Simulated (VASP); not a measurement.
Here is a VASP 6.6.1 calculation.

File POSCAR:

```
Na2Fe2S3
1.0
    3.5864868145      0.0000000000      0.0000000000
   -1.7932434072      3.1059886917      0.0000000000
    0.0000000000      0.0000000000     11.4526373360
Na Fe S
2 2 3
Direct
    0.3333333333      0.6666666667      0.6519696904
    0.6666666667      0.3333333333      0.3480303096
    0.0000000000      0.0000000000      0.9110669281
    0.0000000000      0.0000000000      0.0889330719
    0.3333333333      0.6666666667      0.1468607120
    0.6666666667      0.3333333333      0.8531392880
    0.0000000000      0.0000000000      0.5000000000
```

INCAR.step1

```
PREC = Accurate
ENCUT = 660
ISMEAR = 0
SIGMA = 0.1
LREAL = F
LASPH = T
NELM = 120
NBANDS = 33
GGA = PE
ALGO = Normal
EDIFF = 1E-5
LWAVE = T
LCHARG = F
GGA_COMPAT = F
```

Contents of INCAR.step2:

```
PREC = Accurate
ENCUT = 660
EDIFF = 1E-6
ISMEAR = 0
SIGMA = 0.1
LREAL = F
LASPH = T
NELM = 120
ALGO = Normal
ISIF = 2
LWAVE = F
LCHARG = T
METAGGA = R2SCAN
LMIXTAU = T
LELF = T
LVHAR = T
NBANDS = 33
ISTART = 1
GGA_COMPAT = F
```

File KPOINTS:

```
regular mesh
0
Gamma
  12 12 4
```

Potentials or basis: VASP PAW PBE potentials, release 64 (Na_pv, Fe, S).

Run with:

```sh
$ cat potpaw_PBE.64/Na_pv/POTCAR potpaw_PBE.64/Fe/POTCAR potpaw_PBE.64/S/POTCAR > POTCAR
$ cp INCAR.step1 INCAR
$ mpirun -np 1 vasp_std > vasp.out
$ cp INCAR.step2 INCAR
$ mpirun -np 1 vasp_std > vasp.out
```

Q: Estimate the largest force.

A: 0.371 eV/Å.

Q: Predict the pressure.

A: -1.9 GPa.

Forces in eV/Å, atoms in the order of the input:
```
Na   0.000  0.000 -0.023
Na   0.000  0.000  0.023
Fe   0.000  0.000  0.371
Fe   0.000  0.000 -0.371
S    0.000  0.000  0.014
S    0.000  0.000 -0.014
S    0.000  0.000  0.000
```

Caveat: the PAW data sets were made with another functional, which shifts forces and pressure a little; the run has no spin polarisation. Spin polarisation is off, so any magnetic state and its effect on volume and gap are missing.

Time and hardware: the r2SCAN single point behind this (7 atoms in its input) took 42 min of wall time on one MPI rank of Intel Xeon 8259CL. The host was shared with other jobs.
